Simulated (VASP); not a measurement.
Set up this calculation in VASP 6.6.1, as the native input.

```
Task                   : single point
Functional             : r2SCAN
Potentials or basis    : VASP PAW PBE potentials, release 64 (Ag, Cl)
Cutoff                 : 550 eV
k mesh                 : 8 × 8 × 8
Occupations            : gaussian, width 0.05 eV
Spin                   : no spin polarisation
Dipole correction      : no
Further INCAR settings : ALGO = Normal; EDIFF = 1e-06; NBANDS = 16
```

Crystal: AgCl.

```
Ag Cl
1.0
     0.00000    2.55130    2.77315
     2.55130    0.00000    2.77315
     2.55130    2.55130    0.00000
Ag Cl
1 1
Direct
  0.50000 0.50000 0.50000
  0.00000 0.00000 0.00000
```

This cell differs from its parent crystal: strain -0.080 along x and y, +0.000 along z.

The input as run:

POSCAR

```
AgCl
1.0
    0.0000000000      2.5512980000      2.7731500000
    2.5512980000      0.0000000000      2.7731500000
    2.5512980000      2.5512980000      0.0000000000
Ag Cl
1 1
Direct
    0.5000000000      0.5000000000      0.5000000000
    0.0000000000      0.0000000000      0.0000000000
```

INCAR.step1

```
SYSTEM = AgCl
ALGO     = Normal         ! electronic algorithm
EDIFF    = 1E-5           ! SCF threshold, eV
ENCUT    = 550            ! plane-wave cutoff, eV
GGA      = PE             ! functional
GGA_COMPAT= .FALSE.      
ISMEAR   = 0              ! smearing method
LASPH    = .TRUE.         ! aspherical terms in the spheres
LCHARG   = .FALSE.        ! write CHGCAR
LREAL    = .FALSE.        ! projectors in reciprocal space
LWAVE    = .TRUE.         ! write WAVECAR
NBANDS   = 16             ! bands
NELM     = 120            ! most SCF steps
PREC     = Accurate       ! precision mode
SIGMA    = 0.05           ! smearing width, eV
```

INCAR.step2

```
SYSTEM = AgCl
ALGO     = Normal         ! electronic algorithm
EDIFF    = 1E-6           ! SCF threshold, eV
ENCUT    = 550            ! plane-wave cutoff, eV
GGA_COMPAT= .FALSE.      
ISIF     = 2              ! what is computed and relaxed
ISMEAR   = 0              ! smearing method
ISTART   = 1            
LASPH    = .TRUE.         ! aspherical terms in the spheres
LCHARG   = .FALSE.        ! write CHGCAR
LMIXTAU  = .TRUE.       
LREAL    = .FALSE.        ! projectors in reciprocal space
LWAVE    = .FALSE.        ! write WAVECAR
METAGGA  = R2SCAN         ! meta-GGA
NBANDS   = 16             ! bands
NELM     = 120            ! most SCF steps
PREC     = Accurate       ! precision mode
SIGMA    = 0.05           ! smearing width, eV
```

KPOINTS

```
k-points
0
G
  8 8 8
  0 0 0
```

Potentials or basis: VASP PAW PBE potentials, release 64 (Ag, Cl).

The run is started by

```bash
$ cat potpaw_PBE.64/Ag/POTCAR potpaw_PBE.64/Cl/POTCAR > POTCAR
$ cp INCAR.step1 INCAR
$ mpirun -np 1 vasp_std > vasp.out
$ cp INCAR.step2 INCAR
$ mpirun -np 1 vasp_std > vasp.out
```

It gave:

```
Pressure               : 14.0 GPa
Band gap on the k mesh : 1.18 eV (least direct gap 3.80 eV)
```

Caveat: the cell differs from its parent crystal (strain -0.080 along x and y, +0.000 along z); the stress differs along the axes, from 8 to 17 GPa; the PAW data sets were made with another functional, which shifts forces and pressure a little.

It took 85 s on 1 thread of Intel(R) Xeon(R) 6975P-C (Granite Rapids), on a shared host, peak memory 0.18 GiB.
